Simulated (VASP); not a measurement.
Set up this calculation in VASP 6.6.1, as the native input.

```
Task                   : single point
Functional             : r2SCAN
Potentials or basis    : VASP PAW PBE potentials, release 64 (Mn_pv, S)
Cutoff                 : 520 eV
k mesh                 : 9 × 9 × 9
Occupations            : fermi-dirac, width 0.05 eV
Spin                   : collinear spin, ferromagnetic start
Starting moments       : [4.0, 0.0] μB
Dipole correction      : no
Further INCAR settings : ALGO = Normal; EDIFF = 1e-06; NBANDS = 20
```

The system is MnS.

```
Mn S
1.0
     0.00000    2.60450    2.60450
     2.60450    0.00000    2.60450
     2.60450    2.60450    0.00000
Mn S
1 1
Direct
  0.00000 0.00000 0.00000
  0.50000 0.50000 0.50000
```

The input as run:

POSCAR

```
MnS
1.0
    0.0000000000      2.6045000000      2.6045000000
    2.6045000000      0.0000000000      2.6045000000
    2.6045000000      2.6045000000      0.0000000000
Mn S
1 1
Direct
    0.0000000000      0.0000000000      0.0000000000
    0.5000000000      0.5000000000      0.5000000000
```

INCAR.step1

```
SYSTEM = MnS
  PREC = Accurate
  ENCUT = 520
  ISMEAR = -1
  SIGMA = 0.05
  LREAL = .FALSE.
  LASPH = .TRUE.
  NELM = 150
  ISPIN = 2
  MAGMOM = 4 0
  LMAXMIX = 4
  NBANDS = 20
  GGA = PE
  ALGO = Normal
  EDIFF = 1E-4
  LWAVE = .TRUE.
  LCHARG = .FALSE.
```

INCAR.step2

```
SYSTEM = MnS
  PREC = Accurate
  ENCUT = 520
  EDIFF = 1E-6
  ISMEAR = -1
  SIGMA = 0.05
  LREAL = .FALSE.
  LASPH = .TRUE.
  NELM = 150
  ALGO = Normal
  ISIF = 2
  LWAVE = .FALSE.
  LCHARG = .FALSE.
  ISPIN = 2
  MAGMOM = 4 0
  LORBIT = 11
  LMAXMIX = 4
  METAGGA = R2SCAN
  LMIXTAU = .TRUE.
  NBANDS = 20
  ISTART = 1
```

KPOINTS

```
Automatic mesh
0
G
  9 9 9
  0 0 0
```

Potentials or basis: VASP PAW PBE potentials, release 64 (Mn_pv, S).

Launch:

```bash
$ cat potpaw_PBE.64/Mn_pv/POTCAR potpaw_PBE.64/S/POTCAR > POTCAR
$ cp INCAR.step1 INCAR
$ mpirun -np 1 vasp_std > vasp.out
$ cp INCAR.step2 INCAR
$ mpirun -np 1 vasp_std > vasp.out
```

It gave:

| Property | Result |
| --- | --- |
| Pressure | 0.4 GPa |
| Band gap on the k mesh | zero (filled and empty bands overlap) |
| Net moment | 4.98 μB per cell |
| Site moments | Mn +4.50; S +0.14 μB |
| Valence electrons inside the program's atomic spheres | Mn 11.28; S 3.79 |

Caveat: the PAW data sets were made with another functional, which shifts forces and pressure a little; a cell with one magnetic atom can't hold antiferromagnetic order, which such compounds often take; semilocal functionals often make such compounds metallic where correlation or magnetic order opens a gap, which also shifts bond lengths.

Run time: 3.2 min on 1 thread of Oxide Virtual Turin-like Processor (shared host), peak memory 0.17 GiB.
